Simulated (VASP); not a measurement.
# SiRu (Pm-3m) in VASP: a series of runs

The runs below take SiRu through single point, with PBE+D3(BJ).

Program: VASP 6.6.1. These are calculated values, not measurements. Logs are shortened: lines on timing, memory, paths and dates and some standing lists are left out, and cuts for length are marked.

## Step 1: The cell of the first run

Symmetry: Pm-3m, No. 221, cubic system. Conventional cell: a = 2.916 Å, b = 2.916 Å, c = 2.916 Å, α = 90.00°, β = 90.00°, γ = 90.00°. Si (site symmetry m-3m) has 8 Ru at 2.53 Å and 6 Si at 2.92 Å within 3.3 Å. Within 3.3 Å of Ru (site symmetry m-3m) lie 8 Si at 2.53 Å and 6 Ru at 2.92 Å.

## Step 2: Single point, PBE+D3(BJ)

INCAR reads:

```
SYSTEM = SiRu
PREC = Accurate
ENCUT = 500
EDIFF = 1E-6
ISMEAR = 0
SIGMA = 0.1
LREAL = .False.
LASPH = .True.
NELM = 120
ALGO = Normal
ISIF = 2
LWAVE = .False.
LCHARG = .False.
GGA = PE
IVDW = 12
NBANDS = 16
GGA_COMPAT = .False.
```

KPOINTS reads:

```
regular mesh
0
Gamma
  6 6 6
  0 0 0
```

POSCAR reads:

```
SiRu
1.0
    2.9161240700      0.0000000000      0.0000000000
    0.0000000000      2.9161240700      0.0000000000
    0.0000000000      0.0000000000      2.9161240700
Si Ru
1 1
Direct
    0.5000000000      0.5000000000      0.5000000000
    0.0000000000      0.0000000000      0.0000000000
```

Potentials or basis: VASP PAW PBE potentials, release 64 (Si, Ru_pv).

The run is started by

```
> cat potpaw_PBE.64/Si/POTCAR potpaw_PBE.64/Ru_pv/POTCAR > POTCAR
> mpirun -np 1 vasp_std > vasp.out
```

OUTCAR:

```text
SYSTEM = SiRu
   PREC = Accurate
   ENCUT = 500
   EDIFF = 1E-6
   ISMEAR = 0
   LREAL = .False.
   LASPH = .True.
   NELM = 120
   ISIF = 2
   GGA = PE
   IVDW = 12
 IVDW          = 12

 ion  position               nearest neighbor table
   1  0.500  0.500  0.500-   2 2.53   2 2.53   2 2.53   2 2.53   2 2.53   2 2.53   2 2.53   2 2.53

   2  0.000  0.000  0.000-   1 2.53   1 2.53   1 2.53   1 2.53   1 2.53   1 2.53   1 2.53   1 2.53

  LATTYP: Found a simple cubic cell.
 ALAT       =     2.9161240700

  Lattice vectors:

 A1 = (   2.9161240700,   0.0000000000,   0.0000000000)
 A2 = (   0.0000000000,   2.9161240700,   0.0000000000)
 A3 = (   0.0000000000,   0.0000000000,   2.9161240700)

Analysis of symmetry for initial positions (statically):
=====================================================================
 Subroutine PRICEL returns:
 Original cell was already a primitive cell.

 Routine SETGRP: Setting up the symmetry group for a
 simple cubic supercell.

 Subroutine GETGRP returns: Found 48 space group operations
 (whereof 48 operations were pure point group operations)
 out of a pool of 48 trial point group operations.

The static configuration has the point symmetry O_h .

Analysis of symmetry for dynamics (positions and initial velocities):
=====================================================================
 Subroutine PRICEL returns:
 Original cell was already a primitive cell.

 Routine SETGRP: Setting up the symmetry group for a
 simple cubic supercell.

 Subroutine GETGRP returns: Found 48 space group operations
 (whereof 48 operations were pure point group operations)
 out of a pool of 48 trial point group operations.

The dynamic configuration has the point symmetry O_h .

 Subroutine INISYM returns: Found 48 space group operations
 (whereof 48 operations are pure point group operations),
 and found     1 'primitive' translations

----------------------------------------------------------------------------------------

                                     Primitive cell

  volume of cell :      24.7981

  direct lattice vectors                    reciprocal lattice vectors
     2.916124070  0.000000000  0.000000000     0.342920938  0.000000000  0.000000000
     0.000000000  2.916124070  0.000000000     0.000000000  0.342920938  0.000000000
     0.000000000  0.000000000  2.916124070     0.000000000  0.000000000  0.342920938

  length of vectors
     2.916124070  2.916124070  2.916124070     0.342920938  0.342920938  0.342920938

  position of ions in fractional coordinates (direct lattice)
     0.500000000  0.500000000  0.500000000
     0.000000000  0.000000000  0.000000000

  ion indices of the primitive-cell ions
   primitive index   ion index
                 1           1
                 2           2

----------------------------------------------------------------------------------------

 KPOINTS: regular mesh

Automatic generation of k-mesh.
 Grid dimensions read from file:
 generate k-points for:    6    6    6

 Generating k-lattice:

  Cartesian coordinates                     Fractional coordinates (reciprocal lattice)
     0.057153490  0.000000000  0.000000000     0.166666667  0.000000000  0.000000000
     0.000000000  0.057153490  0.000000000     0.000000000  0.166666667  0.000000000
     0.000000000  0.000000000  0.057153490     0.000000000  0.000000000  0.166666667

  Length of vectors
     0.057153490  0.057153490  0.057153490

  Shift w.r.t. Gamma in fractional coordinates (k-lattice)
     0.000000000  0.000000000  0.000000000

 Subroutine IBZKPT returns following result:
 ===========================================

 Found     20 irreducible k-points:

 Following reciprocal coordinates:
            Coordinates               Weight
  0.000000  0.000000  0.000000      1.000000
  0.166667  0.000000  0.000000      6.000000
  0.333333  0.000000  0.000000      6.000000
  0.500000  0.000000  0.000000      3.000000
  0.166667  0.166667  0.000000     12.000000
  0.333333  0.166667  0.000000     24.000000
[... 12 lines left out ...]
  0.500000  0.500000  0.333333      6.000000
  0.500000  0.500000  0.500000      1.000000
   k-points           NKPTS =     20   k-points in BZ     NKDIM =     20   number of bands    NBANDS=     16
   number of dos      NEDOS =    301   number of ions     NIONS =      2
   total plane-waves  NPLWV =  13824
   dimension x,y,z NGX =    24 NGY =   24 NGZ =   24
   dimension x,y,z NGXF=    48 NGYF=   48 NGZF=   48
   ions per type =               1   1
   NGX,Y,Z   is equivalent  to a cutoff of  13.68, 13.68, 13.68 a.u.
   NGXF,Y,Z  is equivalent  to a cutoff of  27.36, 27.36, 27.36 a.u.
 SYSTEM =  SiRu
   PREC   = accura    normal or accurate (medium, high low for compatibility)
   ISTART =      0    job   : 0-new  1-cont  2-samecut
   ICHARG =      2    charge: 1-file 2-atom 10-const
   ISPIN  =      1    spin polarized calculation?
   LNONCOLLINEAR =      F non collinear calculations
   LSORBIT =      F    spin-orbit coupling
   LASPH  =      T    aspherical Exc in radial PAW
   ENCUT  =  500.0 eV  36.75 Ry    6.06 a.u.   5.32  5.32  5.32*2*pi/ulx,y,z
   NELM   =    120;   NELMIN=  2; NELMDL= -5     # of ELM steps
   EDIFF  = 0.1E-05   stopping-criterion for ELM
   LREAL  =      F    real-space projection
[... 7 lines left out ...]
   TEBEG  =    0.0;   TEEND  =   0.0 temperature during run
   PSTRESS=    0.0 pullay stress
   NELECT =      18.0000    total number of electrons
   NUPDOWN=      -1.0000    fix difference up-down
   EMIN   =  10.00;   EMAX   =-10.00  energy-range for DOS
   EFERMI =   0.00;   METHOD = LEGACY
   ISMEAR =     0;   SIGMA  =   0.10  broadening in eV -4-tet -1-fermi 0-gaus
   EFERMI_NEDOS =   21; number of points for ismear=-14 and -15
   IALGO  =     38    algorithm
   IMIX   =      4    mixing-type and parameters
     AMIX     =   0.40;   BMIX     =  1.00
     AMIX_MAG =   1.60;   BMIX_MAG =  1.00
  volume/ion in A,a.u.               =      12.40        83.67
  Fermi-wavevector in a.u.,A,eV,Ry     =   1.471272  2.780301 29.451737  2.164642
  Thomas-Fermi vector in A             =   2.586428
   LORBIT       =      0    0 simple, 1 ext, 2 COOP (PROOUT), +10 PAW based schemes
   GGA     = PE    functional components
   LHFCALC =     F    Hartree Fock is set to
   AEXX    =    0.0000 exact exchange contribution
   IVDW    =    12    specifies the selected vdW correction
   LEPSILON=     F    determine dielectric tensor
   LRPA    =     F    only Hartree local field effects (RPA)
 non-spin polarized calculation
 Gauss-broadening in eV      SIGMA  =   0.10
  energy-cutoff  :      500.00
  volume of cell :       24.80
 maximum number of plane-waves:       645
 NGX is ok and might be reduce to    24
   NGX = 11   NGY = 11   NGZ = 11

 number of electron      18.0000002 magnetization

 Free energy of the ion-electron system (eV)
  ---------------------------------------------------
  ext. energy  EPLUGINS =         0.00000000
  ---------------------------------------------------
  free energy    TOTEN  =       -15.91291476 eV

  energy without entropy =      -15.90978148  energy(sigma->0) =      -15.91134812

 E-fermi :  13.9272     XC(G=0): -13.2485

 val. band max:       13.8988523381   @ k =   0.5000   0.3333   0.3333
 cond. band min:      14.0841752271   @ k =   0.5000   0.5000   0.0000
 fundamental gap:      0.1853228889
 Fermi energy:        13.9271937385

 k-point     1 :       0.0000    0.0000    0.0000
  band No.  band energies     occupation
      1     -29.4734      2.00000
      2     -29.4734      2.00000
      3     -29.4734      2.00000
      4       0.2447      2.00000
      5       8.2784      2.00000
      6       8.2784      2.00000
[... 8 lines left out ...]
     15      24.3682      0.00000
     16      25.0229      0.00000

 k-point     2 :       0.1667    0.0000    0.0000
  band No.  band energies     occupation
      1     -29.5446      2.00000
      2     -29.4672      2.00000
      3     -29.4672      2.00000
      4       0.7816      2.00000
      5       8.2324      2.00000
      6       8.4922      2.00000
[... 8 lines left out ...]
     15      24.3741      0.00000
     16      27.0540      0.00000

 k-point     3 :       0.3333    0.0000    0.0000
  band No.  band energies     occupation
      1     -29.6848      2.00000
      2     -29.4546      2.00000
      3     -29.4546      2.00000
      4       2.2753      2.00000
      5       7.0276      2.00000
      6       8.9776      2.00000
[... 8 lines left out ...]
     15      24.3758      0.00000
     16      25.8561      0.00000

 k-point     4 :       0.5000    0.0000    0.0000
  band No.  band energies     occupation
      1     -29.7539      2.00000
      2     -29.4483      2.00000
      3     -29.4483      2.00000
      4       4.0194      2.00000
      5       5.1217      2.00000
      6       9.2592      2.00000
[... 8 lines left out ...]
     15      22.8765      0.00000
     16      24.0194      0.00000

 k-point     5 :       0.1667    0.1667    0.0000
  band No.  band energies     occupation
      1     -29.5403      2.00000
      2     -29.5345      2.00000
      3     -29.4609      2.00000
      4       1.2844      2.00000
      5       8.4414      2.00000
      6       8.5000      2.00000
[... 8 lines left out ...]
     15      24.8356      0.00000
     16      27.4630      0.00000

 k-point     6 :       0.3333    0.1667    0.0000
  band No.  band energies     occupation
      1     -29.6760      2.00000
      2     -29.5230      2.00000
      3     -29.4484      2.00000
      4       2.6498      2.00000
      5       7.2474      2.00000
      6       9.0285      2.00000
[... 8 lines left out ...]
     15      24.3754      0.00000
     16      25.7643      0.00000

 k-point     7 :       0.5000    0.1667    0.0000
  band No.  band energies     occupation
      1     -29.7442      2.00000
      2     -29.5159      2.00000
      3     -29.4421      2.00000
      4       4.0292      2.00000
      5       5.7136      2.00000
      6       9.5512      2.00000
[... 8 lines left out ...]
     15      24.2844      0.00000
     16      24.3739      0.00000

 k-point     8 :       0.3333    0.3333    0.0000
  band No.  band energies     occupation
      1     -29.6611      2.00000
      2     -29.6554      2.00000
      3     -29.4359      2.00000
      4       3.4976      2.00000
      5       7.4055      2.00000
      6       8.9711      2.00000
[... 8 lines left out ...]
     15      24.3741      0.00000
     16      26.6082      0.00000

 k-point     9 :       0.5000    0.3333    0.0000
  band No.  band energies     occupation
      1     -29.7249      2.00000
      2     -29.6494      2.00000
      3     -29.4297      2.00000
      4       4.0051      2.00000
      5       7.2391      2.00000
      6       9.3022      2.00000
[... 8 lines left out ...]
     15      24.3741      0.00000
     16      27.5238      0.00000
[... 96 lines left out ...]
 k-point    15 :       0.5000    0.3333    0.1667
  band No.  band energies     occupation
      1     -29.7161      2.00000
      2     -29.6415      2.00000
      3     -29.4955      2.00000
      4       4.3156      2.00000
      5       7.3380      2.00000
      6       8.0995      2.00000
[... 8 lines left out ...]
     15      24.3747      0.00000
     16      24.6539      0.00000

 k-point    16 :       0.5000    0.5000    0.1667
  band No.  band energies     occupation
      1     -29.7068      2.00000
      2     -29.7068      2.00000
      3     -29.4888      2.00000
      4       4.3630      2.00000
      5       7.9749      2.00000
      6       7.9749      2.00000
[... 8 lines left out ...]
     15      24.5197      0.00000
     16      24.5197      0.00000

 k-point    17 :       0.3333    0.3333    0.3333
  band No.  band energies     occupation
      1     -29.6382      2.00000
      2     -29.6316      2.00000
      3     -29.6316      2.00000
      4       4.5456      2.00000
      5       7.3851      2.00000
      6       7.3851      2.00000
[... 8 lines left out ...]
     15      22.3378      0.00000
     16      24.3740      0.00000

 k-point    18 :       0.5000    0.3333    0.3333
  band No.  band energies     occupation
      1     -29.6986      2.00000
      2     -29.6276      2.00000
      3     -29.6236      2.00000
      4       5.0456      2.00000
      5       7.0062      2.00000
      6       7.0103      2.00000
[... 8 lines left out ...]
     15      22.7320      0.00000
     16      24.3735      0.00000

 k-point    19 :       0.5000    0.5000    0.3333
  band No.  band energies     occupation
      1     -29.6899      2.00000
      2     -29.6899      2.00000
      3     -29.6177      2.00000
      4       5.4308      2.00000
      5       6.7595      2.00000
      6       6.7595      2.00000
[... 8 lines left out ...]
     15      21.5997      0.00000
     16      24.3721      0.00000

 k-point    20 :       0.5000    0.5000    0.5000
  band No.  band energies     occupation
      1     -29.6814      2.00000
      2     -29.6814      2.00000
      3     -29.6814      2.00000
      4       6.3187      2.00000
      5       6.3187      2.00000
      6       6.3187      2.00000
[... 8 lines left out ...]
     15      19.8782      0.00000
     16      24.3664      0.00000

------------------------ aborting loop because EDIFF is reached ----------------------------------------

 Edisp (eV)   -1.17500

 E8    (eV) :    -0.5108

  FORCE on cell =-STRESS in cart. coord.  units (eV):
  Direction    XX          YY          ZZ          XY          YZ          ZX
  --------------------------------------------------------------------------------------
  -------------------------------------------------------------------------------------
  Total      -0.29977    -0.29977    -0.29977     0.00000    -0.00000     0.00000
  in kB     -19.36794   -19.36794   -19.36794     0.00000    -0.00000     0.00000
  external pressure =      -19.37 kB  Pullay stress =        0.00 kB

 VOLUME and BASIS-vectors are now :
 -----------------------------------------------------------------------------
  energy-cutoff  :      500.00
  volume of cell :       24.80
      direct lattice vectors                 reciprocal lattice vectors
     2.916124070  0.000000000  0.000000000     0.342920938  0.000000000  0.000000000
     0.000000000  2.916124070  0.000000000     0.000000000  0.342920938  0.000000000
     0.000000000  0.000000000  2.916124070     0.000000000  0.000000000  0.342920938

 POSITION                                       TOTAL-FORCE (eV/Angst)
 -----------------------------------------------------------------------------------
      1.45806      1.45806      1.45806         0.000000      0.000000      0.000000
      0.00000      0.00000      0.00000         0.000000      0.000000      0.000000
 -----------------------------------------------------------------------------------
    total drift:                               -0.000000      0.000000      0.000000

  FREE ENERGIE OF THE ION-ELECTRON SYSTEM (eV)
  ---------------------------------------------------
  free  energy   TOTEN  =       -17.0879182613 eV

  energy  without entropy=      -17.0847849814  energy(sigma->0) =      -17.08635162
```

It took 10 s on 1 thread of Intel Xeon 8259CL, shared host; peak memory 0.15 GiB.

Results:

| Quantity | Value |
| --- | --- |
| Free energy | -17.0879 eV |
| Pressure | -1.9 GPa |
| Band gap on the k mesh | zero (bands 9 and 10 overlap by 0.29 eV) |
| Dispersion energy per atom | -0.588 eV |

## Step 3: Single point, PBE+D3(BJ)

This run uses another cell than the first one, of 12.28 Å³/atom.

INCAR reads:

```
SYSTEM = SiRu
ALGO = Normal
EDIFF = 1E-6
ENCUT = 500
GGA = PE
GGA_COMPAT = .FALSE.
ISIF = 2
ISMEAR = 0
IVDW = 12
LASPH = .TRUE.
LCHARG = .FALSE.
LREAL = .FALSE.
LWAVE = .FALSE.
NBANDS = 16
NELM = 120
PREC = Accurate
SIGMA = 0.1
```

KPOINTS reads:

```
k-points
0
G
  14 14 14
  0 0 0
```

POSCAR reads:

```
SiRu
1.0
    2.9070587316      0.0000000000      0.0000000000
    0.0000000000      2.9070587316      0.0000000000
    0.0000000000      0.0000000000      2.9070587316
Si Ru
1 1
Direct
    0.5000000000      0.5000000000      0.5000000000
    0.0000000000      0.0000000000      0.0000000000
```

Potentials or basis: VASP PAW PBE potentials, release 64 (Si, Ru_pv).

The run is started by

```
> cat potpaw_PBE.64/Si/POTCAR potpaw_PBE.64/Ru_pv/POTCAR > POTCAR
> mpirun -np 1 vasp_std > vasp.out
```

Wall time 46 s (1 thread of Intel Xeon 8259CL, shared host); peak memory 0.18 GiB.

The run converged. Its results:

```yaml
Free_energy: -17.0770 eV
Pressure: 0.0 GPa
Band_gap_on_the_k_mesh: zero (bands 9 and 10 overlap by 0.97 eV)
Dispersion_energy_per_atom: -0.593 eV
```

Levels at points of the mesh, in eV from the Fermi level:
| k point | band 7 | band 8 | band 9 | band 10 | band 11 | band 12 |
| --- | --- | --- | --- | --- | --- | --- |
| (0.00, 0.00, 0.00) | -1.00 | -1.00 | -1.00 | 2.57 | 2.57 | 2.57 |
| (0.50, 0.00, 0.00) | -3.47 | -3.47 | -0.65 | 1.12 | 5.30 | 8.90 |
| (0.50, 0.50, 0.00) | -4.38 | -2.61 | -2.61 | 0.62 | 3.29 | 4.43 |
| (0.50, 0.50, 0.50) | -3.28 | 0.73 | 0.73 | 2.73 | 2.73 | 2.73 |

The gap in the log of VASP goes by the Fermi energy; the results here count the filled bands.